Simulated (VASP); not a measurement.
# TiB2 (P6/mmm) in VASP: settings compared

TiB2 is run at these levels: HF, LDA+U, PBE+U; tasks: single point.

Program: VASP 6.6.1. These are calculated values, not measurements. Logs are shortened: lines on timing, memory, paths and dates and some standing lists are left out, and cuts for length are marked.

## (1) The cell of the first run

It takes space group P6/mmm (No. 191, hexagonal). The conventional cell has a = 3.029 Å, b = 3.029 Å, c = 3.228 Å, α = 90.00°, β = 90.00°, γ = 120.00°. Ti (site symmetry 6/mmm) has 12 B at 2.38 Å and 6 Ti at 3.03 Å within 3.1 Å. B (site symmetry -6m2) has 3 B at 1.75 Å and 6 Ti at 2.38 Å within 2.4 Å.

## (2) Single point, HF

File POSCAR:

```
TiB2
1.0
    3.0292000000      0.0000000000      0.0000000000
   -1.5146000000      2.6233641531      0.0000000000
    0.0000000000      0.0000000000      3.2284000000
Ti B
1 2
Direct
    0.0000000000      0.0000000000      0.0000000000
    0.6666666667      0.3333333333      0.5000000000
    0.3333333333      0.6666666667      0.5000000000
```

File INCAR.step1:

```
SYSTEM = TiB2
PREC     = Accurate       ! precision mode
ENCUT    = 520            ! plane-wave cutoff, eV
EDIFF    = 1E-5           ! SCF threshold, eV
ISMEAR   = -1             ! smearing method
SIGMA    = 0.05           ! smearing width, eV
LREAL    = .FALSE.        ! projectors in reciprocal space
LASPH    = .TRUE.         ! aspherical terms in the spheres
NELM     = 60             ! most SCF steps
ALGO     = Normal         ! electronic algorithm
ISIF     = 2              ! what is computed and relaxed
LWAVE    = .TRUE.         ! write WAVECAR
LCHARG   = .FALSE.        ! write CHGCAR
GGA      = PE             ! functional
NBANDS   = 16             ! bands
```

File INCAR.step2:

```
SYSTEM = TiB2
PREC     = Accurate       ! precision mode
ENCUT    = 520            ! plane-wave cutoff, eV
EDIFF    = 1E-7           ! SCF threshold, eV
ISMEAR   = -1             ! smearing method
SIGMA    = 0.05           ! smearing width, eV
LREAL    = .FALSE.        ! projectors in reciprocal space
LASPH    = .TRUE.         ! aspherical terms in the spheres
NELM     = 60             ! most SCF steps
ALGO     = Normal         ! electronic algorithm
ISIF     = 2              ! what is computed and relaxed
LWAVE    = .FALSE.        ! write WAVECAR
LCHARG   = .FALSE.        ! write CHGCAR
GGA      = PE             ! functional
LHFCALC  = .TRUE.         ! exact exchange
AEXX     = 1.0            ! exact-exchange fraction
ALDAC    = 0.0          
AGGAC    = 0.0          
PRECFOCK = Normal       
ISTART   = 1            
NBANDS   = 16             ! bands
```

File KPOINTS:

```
Automatic mesh
0
G
  5 5 4
  0 0 0
```

Potentials or basis: VASP PAW PBE potentials, release 64 (Ti_sv, B).

Started as:

```console
> cat potpaw_PBE.64/Ti_sv/POTCAR potpaw_PBE.64/B/POTCAR > POTCAR
> cp INCAR.step1 INCAR
> mpirun -np 1 vasp_std > vasp.out
> cp INCAR.step2 INCAR
> mpirun -np 1 vasp_std > vasp.out
```

OUTCAR:

```text
SYSTEM = TiB2
   PREC = Accurate
   ENCUT = 520
   EDIFF = 1E-7
   ISMEAR = -1
   LREAL = .FALSE.
   LASPH = .TRUE.
   NELM = 60
   ISIF = 2
   GGA = PE
   LHFCALC = .TRUE.
   AEXX = 1.0
   PRECFOCK = Normal
   ISTART = 1

 ion  position               nearest neighbor table
   1  0.000  0.000  0.000-   2 2.38   3 2.38   2 2.38   3 2.38   3 2.38   3 2.38   2 2.38   2 2.38
                             2 2.38   2 2.38   3 2.38   3 2.38
   2  0.667  0.333  0.500-   3 1.75   3 1.75   3 1.75   1 2.38   1 2.38   1 2.38   1 2.38   1 2.38
                             1 2.38
   3  0.333  0.667  0.500-   2 1.75   2 1.75   2 1.75   1 2.38   1 2.38   1 2.38   1 2.38   1 2.38
                             1 2.38

  LATTYP: Found a hexagonal cell.
 ALAT       =     3.0292000000
 C/A-ratio  =     1.0657599366

  Lattice vectors:

 A1 = (   3.0292000000,   0.0000000000,   0.0000000000)
 A2 = (  -1.5146000000,   2.6233641531,   0.0000000000)
 A3 = (   0.0000000000,   0.0000000000,   3.2284000000)

Analysis of symmetry for initial positions (statically):
=====================================================================
 Subroutine PRICEL returns:
 Original cell was already a primitive cell.

 Routine SETGRP: Setting up the symmetry group for a
 hexagonal supercell.

 Subroutine GETGRP returns: Found 24 space group operations
 (whereof 24 operations were pure point group operations)
 out of a pool of 24 trial point group operations.

The static configuration has the point symmetry D_6h.

Analysis of symmetry for dynamics (positions and initial velocities):
=====================================================================
 Subroutine PRICEL returns:
 Original cell was already a primitive cell.

 Routine SETGRP: Setting up the symmetry group for a
 hexagonal supercell.

 Subroutine GETGRP returns: Found 24 space group operations
 (whereof 24 operations were pure point group operations)
 out of a pool of 24 trial point group operations.

The dynamic configuration has the point symmetry D_6h.

 Subroutine INISYM returns: Found 24 space group operations
 (whereof 24 operations are pure point group operations),
 and found     1 'primitive' translations

----------------------------------------------------------------------------------------

                                     Primitive cell

  volume of cell :      25.6551

  direct lattice vectors                    reciprocal lattice vectors
     3.029200000  0.000000000  0.000000000     0.330120164  0.190594965  0.000000000
    -1.514600000  2.623364153  0.000000000     0.000000000  0.381189931  0.000000000
     0.000000000  0.000000000  3.228400000     0.000000000  0.000000000  0.309750960

  length of vectors
     3.029200000  3.029200000  3.228400000     0.381189931  0.381189931  0.309750960

  position of ions in fractional coordinates (direct lattice)
     0.000000000  0.000000000  0.000000000
     0.666666667  0.333333333  0.500000000
     0.333333333  0.666666667  0.500000000

  ion indices of the primitive-cell ions
   primitive index   ion index
                 1           1
                 2           2
                 3           3

----------------------------------------------------------------------------------------

 KPOINTS: Automatic mesh

Automatic generation of k-mesh.
 Grid dimensions read from file:
 generate k-points for:    5    5    4

 Generating k-lattice:

  Cartesian coordinates                     Fractional coordinates (reciprocal lattice)
     0.066024033  0.038118993  0.000000000     0.200000000  0.000000000  0.000000000
     0.000000000  0.076237986  0.000000000     0.000000000  0.200000000  0.000000000
     0.000000000  0.000000000  0.077437740     0.000000000  0.000000000  0.250000000

  Length of vectors
     0.076237986  0.076237986  0.077437740

  Shift w.r.t. Gamma in fractional coordinates (k-lattice)
     0.000000000  0.000000000  0.000000000

 Subroutine IBZKPT returns following result:
 ===========================================

 Found     15 irreducible k-points:

 Following reciprocal coordinates:
            Coordinates               Weight
  0.000000  0.000000  0.000000      1.000000
  0.200000 -0.000000  0.000000      6.000000
  0.400000 -0.000000  0.000000      6.000000
  0.200000  0.200000  0.000000      6.000000
  0.400000  0.200000  0.000000      6.000000
  0.000000  0.000000  0.250000      2.000000
  0.200000 -0.000000  0.250000     12.000000
  0.400000 -0.000000  0.250000     12.000000
  0.200000  0.200000  0.250000     12.000000
  0.400000  0.200000  0.250000     12.000000
  0.000000  0.000000  0.500000      1.000000
  0.200000 -0.000000  0.500000      6.000000
  0.400000 -0.000000  0.500000      6.000000
  0.200000  0.200000  0.500000      6.000000
  0.400000  0.200000  0.500000      6.000000
   k-points           NKPTS =     15   k-points in BZ     NKDIM =    100   number of bands    NBANDS=     16
   number of dos      NEDOS =    301   number of ions     NIONS =      3
   total plane-waves  NPLWV =  13824
   dimension x,y,z NGX =    24 NGY =   24 NGZ =   24
   dimension x,y,z NGXF=    48 NGYF=   48 NGZF=   48
   ions per type =               1   2
   NGX,Y,Z   is equivalent  to a cutoff of  13.17, 13.17, 12.36 a.u.
   NGXF,Y,Z  is equivalent  to a cutoff of  26.34, 26.34, 24.72 a.u.
 SYSTEM =  TiB2
   PREC   = accura    normal or accurate (medium, high low for compatibility)
   ISTART =      1    job   : 0-new  1-cont  2-samecut
   ICHARG =      0    charge: 1-file 2-atom 10-const
   ISPIN  =      1    spin polarized calculation?
   LNONCOLLINEAR =      F non collinear calculations
   LSORBIT =      F    spin-orbit coupling
   LASPH  =      T    aspherical Exc in radial PAW
   ENCUT  =  520.0 eV  38.22 Ry    6.18 a.u.   5.63  5.63  6.00*2*pi/ulx,y,z
   NELM   =     60;   NELMIN=  2; NELMDL=  0     # of ELM steps
   EDIFF  = 0.1E-06   stopping-criterion for ELM
   LREAL  =      F    real-space projection
   EDIFFG = 0.1E-05   stopping-criterion for IOM
   NSW    =      0    number of steps for IOM
   IBRION =     -1    ionic relax: 0-MD 1-quasi-New 2-CG
   NFREE  =      0    steps in history (QN), initial steepest desc. (CG)
   ISIF   =      2    stress and relaxation
   ISYM   =      3    0-nonsym 1-usesym 2-fastsym
   POTIM  = 0.5000    time-step for ionic-motion
   TEBEG  =    0.0;   TEEND  =   0.0 temperature during run
   PSTRESS=    0.0 pullay stress
   NELECT =      18.0000    total number of electrons
   NUPDOWN=      -1.0000    fix difference up-down
   EMIN   =  10.00;   EMAX   =-10.00  energy-range for DOS
   EFERMI =   0.00;   METHOD = LEGACY
   ISMEAR =    -1;   SIGMA  =   0.05  broadening in eV -4-tet -1-fermi 0-gaus
   EFERMI_NEDOS =   21; number of points for ismear=-14 and -15
   IALGO  =     38    algorithm
   IMIX   =      1    mixing-type and parameters
     AMIX     =   0.40;   BMIX     =  1.00
     AMIX_MAG =   1.60;   BMIX_MAG =  1.00
  volume/ion in A,a.u.               =       8.55        57.71
  Fermi-wavevector in a.u.,A,eV,Ry     =   1.454703  2.748990 28.792122  2.116161
  Thomas-Fermi vector in A             =   2.571823
   LORBIT       =      0    0 simple, 1 ext, 2 COOP (PROOUT), +10 PAW based schemes
   GGA     = PE    functional components
   LHFCALC =     T    Hartree Fock is set to
   PRECFOCK=normal    Normal, Fast or Accurate (Low or Medium for compatibility)
   ENCUT4O =  -1.0   cutoff for four orbital integrals eV
   NKREDX  =     1    reduce k-point grid by
   NKREDY  =     1    reduce k-point grid by
   NKREDZ  =     1    reduce k-point grid by
   AEXX    =    1.0000 exact exchange contribution
   HFSCREEN=    0.0000 screening length (either q_TF or 0.3 A-1)
   HFSCREENC=   0.0000 screening length for correlation (either q_TF or 0.3 A-1)
   ENCUTFOCK=  -1.0 apply spherical cutoff to Coloumb kernel
   IVDW    =     0    specifies the selected vdW correction
   LEPSILON=     F    determine dielectric tensor
   LRPA    =     F    only Hartree local field effects (RPA)
 non-spin polarized calculation
  energy-cutoff  :      520.00
  volume of cell :       25.66
 maximum number of plane-waves:       721
 NGX is ok and might be reduce to    24

 number of electron      18.0000002 magnetization

 Free energy of the ion-electron system (eV)
  ---------------------------------------------------
  ext. energy  EPLUGINS =         0.00000000
  ---------------------------------------------------
  free energy    TOTEN  =       -39.79962741 eV

  energy without entropy =      -39.79692404  energy(sigma->0) =      -39.79827573

 E-fermi :  13.2061     XC(G=0):   0.0000

 val. band max:       11.4711113430   @ k =   0.0000   0.0000   0.5000
 cond. band min:      13.2865810397   @ k =   0.4000   0.2000   0.0000
 fundamental gap:      1.8154696968
 Fermi energy:        13.2061091443

 k-point     1 :       0.0000    0.0000    0.0000
  band No.  band energies     occupation
      1     -66.4444      2.00000
      2     -36.2073      2.00000
      3     -35.8323      2.00000
      4     -35.8323      2.00000
      5     -11.2829      2.00000
      6       5.3825      2.00000
[... 8 lines left out ...]
     15      21.4883      0.00000
     16      22.8356      0.00000

 k-point     2 :       0.2000   -0.0000    0.0000
  band No.  band energies     occupation
      1     -66.4183      2.00000
      2     -36.1600      2.00000
      3     -36.0492      2.00000
      4     -35.8787      2.00000
      5     -10.1908      2.00000
      6       2.2926      2.00000
[... 8 lines left out ...]
     15      25.1368      0.00000
     16      26.1496      0.00000

 k-point     3 :       0.4000   -0.0000    0.0000
  band No.  band energies     occupation
      1     -66.3766      2.00000
      2     -36.3749      2.00000
      3     -36.0866      2.00000
      4     -35.9508      2.00000
      5      -7.1883      2.00000
      6      -2.7956      2.00000
[... 8 lines left out ...]
     15      25.2938      0.00000
     16      25.7529      0.00000
[... 191 lines left out ...]
 k-point    14 :       0.2000    0.2000    0.5000
  band No.  band energies     occupation
      1     -66.3643      2.00000
      2     -36.3772      2.00000
      3     -36.2241      2.00000
      4     -35.9618      2.00000
      5      -6.7605      2.00000
      6       0.1994      2.00000
[... 8 lines left out ...]
     15      25.3277      0.00000
     16      27.9367      0.00000

 k-point    15 :       0.4000    0.2000    0.5000
  band No.  band energies     occupation
      1     -66.3418      2.00000
      2     -36.3334      2.00000
      3     -36.3293      2.00000
      4     -36.0577      2.00000
      5      -5.0220      2.00000
      6      -2.7618      2.00000
[... 8 lines left out ...]
     15      23.6053      0.00000
     16      25.1061      0.00000

------------------------ aborting loop because EDIFF is reached ----------------------------------------

  FORCE on cell =-STRESS in cart. coord.  units (eV):
  Direction    XX          YY          ZZ          XY          YZ          ZX
  --------------------------------------------------------------------------------------
  -------------------------------------------------------------------------------------
  Total        0.2783497      0.2783497      0.3249678      0.0000000      0.0000000      0.0000000
  in kB       17.3831102     17.3831102     20.2944418      0.0000000      0.0000000      0.0000000
  external PRESSURE =      18.3535541 kB  Pullay stress =       0.0000000 kB

 VOLUME and BASIS-vectors are now :
 -----------------------------------------------------------------------------
  energy-cutoff  :      520.00
  volume of cell :       25.66
      direct lattice vectors                 reciprocal lattice vectors
     3.029200000  0.000000000  0.000000000     0.330120164  0.190594965  0.000000000
    -1.514600000  2.623364153  0.000000000     0.000000000  0.381189931  0.000000000
     0.000000000  0.000000000  3.228400000     0.000000000  0.000000000  0.309750960

 POSITION                                       TOTAL-FORCE (eV/Angst)
 -----------------------------------------------------------------------------------
      0.00000      0.00000      0.00000         0.000000      0.000000      0.000000
      1.51460      0.87445      1.61420        -0.000000      0.000000      0.000000
     -0.00000      1.74891      1.61420         0.000000      0.000000     -0.000000
 -----------------------------------------------------------------------------------
    total drift:                                0.000000     -0.000000     -0.000000

  FREE ENERGIE OF THE ION-ELECTRON SYSTEM (eV)
  ---------------------------------------------------
  free  energy   TOTEN  =       -39.7996274102 eV

  energy  without entropy=      -39.7969240429  energy(sigma->0) =      -39.79827573
```

Wall time 36 min (1 thread of AMD EPYC 7R43 (Zen 3), shared host); peak memory 0.12 GiB.

Results:

- Free energy: -39.7996 eV
- Pressure: 1.8 GPa
- Band gap on the k mesh: zero (bands 9 and 10 overlap by 3.65 eV)

Caveat: the k points lie up to 0.49 Å⁻¹ apart, too coarse for converged energies and pressures of a metal; the PAW data sets were made with another functional, which shifts forces and pressure a little.

## (3) Single point, LDA+U

File INCAR:

```
SYSTEM = TiB2
  PREC = Accurate
  ENCUT = 1230
  EDIFF = 1E-6
  ISMEAR = -1
  SIGMA = 0.05
  LREAL = .FALSE.
  LASPH = .TRUE.
  NELM = 200
  ALGO = Normal
  ISIF = 2
  LWAVE = .FALSE.
  LCHARG = .FALSE.
  LMAXMIX = 4
  LDAU = .TRUE.
  LDAUTYPE = 2
  LDAUL = 2 -1
  LDAUU = 2 0
  LDAUJ = 0 0
  LDAUPRINT = 1
  NBANDS = 16
  GGA_COMPAT = .FALSE.
```

File KPOINTS:

```
Automatic mesh
0
G
  10 10 8
  0 0 0
```

POSCAR is that of step 2.

Potentials or basis: VASP PAW LDA potentials, release 64 (Ti_sv, B_h).

Started as:

```console
> cat potpaw_LDA.64/Ti_sv/POTCAR potpaw_LDA.64/B_h/POTCAR > POTCAR
> mpirun -np 1 vasp_std > vasp.out
```

Run time: 56 s. Hardware: 1 thread of AMD EPYC 9R45 (Zen 5), shared host; peak memory 0.22 GiB.

Results (log left out):

```
Free energy            : -25.2468 eV
Pressure               : -6.7 GPa
Band gap on the k mesh : zero (bands 9 and 10 overlap by 0.58 eV)
```

Stress tensor (GPa, compression positive):
```
-7.03  0.00  0.00
 0.00 -7.03  0.00
 0.00  0.00 -6.16
```

Levels at points of the mesh, in eV from the Fermi level:
```csv
k point,band 6,band 7,band 8,band 9,band 10,band 11,band 12,band 13
"(0.00, 0.00, 0.00)",-2.59,-2.59,-2.39,-2.05,1.98,1.98,3.67,3.67
"(0.50, 0.00, 0.00)",-9.14,-3.31,-3.19,-2.20,1.42,2.83,3.28,3.32
"(0.00, 0.00, 0.50)",-7.68,-0.60,-0.60,-0.12,-0.12,0.51,0.51,1.75
"(0.50, 0.00, 0.50)",-7.52,-4.63,-3.82,-3.22,2.61,3.01,4.56,4.63
```

Eigenvalues of the final occupation matrices:
```tsv
site	spin	trace	eigenvalues
site 1 d	1	1.01	0.17 0.21 0.21 0.21 0.21
site 1 d	2	1.01	0.17 0.21 0.21 0.21 0.21
```

Caveat: the cell stands under tension; U without spin polarisation on a metal has little footing; the U is typed as a test and isn't derived for this compound.

## (4) Single point, LDA+U

This run uses another cell than the first one, of 8.46 Å³/atom.

File INCAR:

```
SYSTEM = TiB2
ALGO = Normal
EDIFF = 1E-6
ENCUT = 1230
GGA = CA
GGA_COMPAT = .FALSE.
ISIF = 2
ISMEAR = -1
LASPH = .TRUE.
LCHARG = .FALSE.
LDAU = .TRUE.
LDAUJ = 0 0
LDAUL = 2 -1
LDAUPRINT = 1
LDAUTYPE = 2
LDAUU = 8 0
LMAXMIX = 4
LREAL = .FALSE.
LWAVE = .FALSE.
NBANDS = 16
NELM = 200
PREC = Accurate
SIGMA = 0.05
```

File KPOINTS:

```
k-points
0
G
  10 10 8
  0 0 0
```

File POSCAR:

```
TiB2
1.0
    3.0014351683      0.0000000000      0.0000000000
   -1.5007175841      2.5993191035      0.0000000000
    0.0000000000      0.0000000000      3.2538623538
Ti B
1 2
Direct
    0.0000000000      0.0000000000      0.0000000000
    0.6666666667      0.3333333333      0.5000000000
    0.3333333333      0.6666666667      0.5000000000
```

Started as:

```console
> cat potpaw_LDA.64/Ti_sv/POTCAR potpaw_LDA.64/B_h/POTCAR > POTCAR
> mpirun -np 1 vasp_std > vasp.out
```

It took 2 min on 1 thread of AMD EPYC 7R13 (Zen 3), shared host; peak memory 0.22 GiB.

It converged, with:

```
Free energy            : -20.5933 eV
Pressure               : 9.4 GPa
Band gap on the k mesh : zero (bands 9 and 10 overlap by 0.47 eV)
```

Stress tensor (GPa, compression positive):
```
9.63 0.00 0.00
0.00 9.63 0.00
0.00 0.00 9.07
```

Levels at points of the mesh, in eV from the Fermi level:
| k point | band 7 | band 8 | band 9 | band 10 | band 11 | band 12 |
| --- | --- | --- | --- | --- | --- | --- |
| (0.00, 0.00, 0.00) | -2.74 | -2.74 | -2.17 | 2.19 | 2.19 | 3.53 |
| (0.50, 0.00, 0.00) | -3.80 | -3.50 | -2.25 | 1.58 | 2.60 | 3.02 |
| (0.00, 0.00, 0.50) | -0.98 | -0.98 | 0.03 | 0.03 | 0.56 | 0.56 |
| (0.50, 0.00, 0.50) | -4.87 | -4.18 | -3.97 | 2.82 | 3.20 | 4.61 |

Eigenvalues of the final occupation matrices:
```
    site  spin  trace               eigenvalues
site 1 d     1   0.91  0.15 0.18 0.18 0.19 0.19
site 1 d     2   0.91  0.15 0.18 0.18 0.19 0.19
```

Caveat: the cell stands under pressure; U without spin polarisation on a metal has little footing; the U is typed as a test and isn't derived for this compound.

[end of part 1 of 2]

The gap in the log of VASP goes by the Fermi energy; the results here count the filled bands.